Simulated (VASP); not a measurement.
A run of VASP 6.6.1 is set up as follows.

The input INCAR:

```
PREC = Accurate
ENCUT = 600
EDIFF = 1E-6
ISMEAR = 0
SIGMA = 0.1
LREAL = F
LASPH = T
NELM = 120
ALGO = Normal
ISIF = 2
LWAVE = F
LCHARG = F
GGA = PS
NBANDS = 14
GGA_COMPAT = F
```

KPOINTS

```
regular mesh
0
Gamma
  27 27 26
```

File POSCAR:

```
Mn
1.0
    2.4514983706      0.0000000000      0.0000000000
   -1.2257491853      2.1230598662      0.0000000000
    0.0000000000      0.0000000000      2.1025066580
Mn
1
Direct
    0.0000000000      0.0000000000      0.0000000000
```

Potentials or basis: VASP PAW PBE potentials, release 64 (Mn_sv).

The run is started by

```console
$ cat potpaw_PBE.64/Mn_sv/POTCAR > POTCAR
$ mpirun -np 1 vasp_std > vasp.out
```

Estimate the pressure.

-3.0 GPa.

Caveat: the PAW data sets were made with another functional, which shifts forces and pressure a little; the run has no spin polarisation. Spin polarisation is off, so any magnetic state and its effect on volume and gap are missing.

Timing: the PBEsol single point behind this took 2.3 min of wall time on one MPI rank of Intel Xeon Platinum 8488C (Sapphire Rapids). The host was shared, so the time is rough.
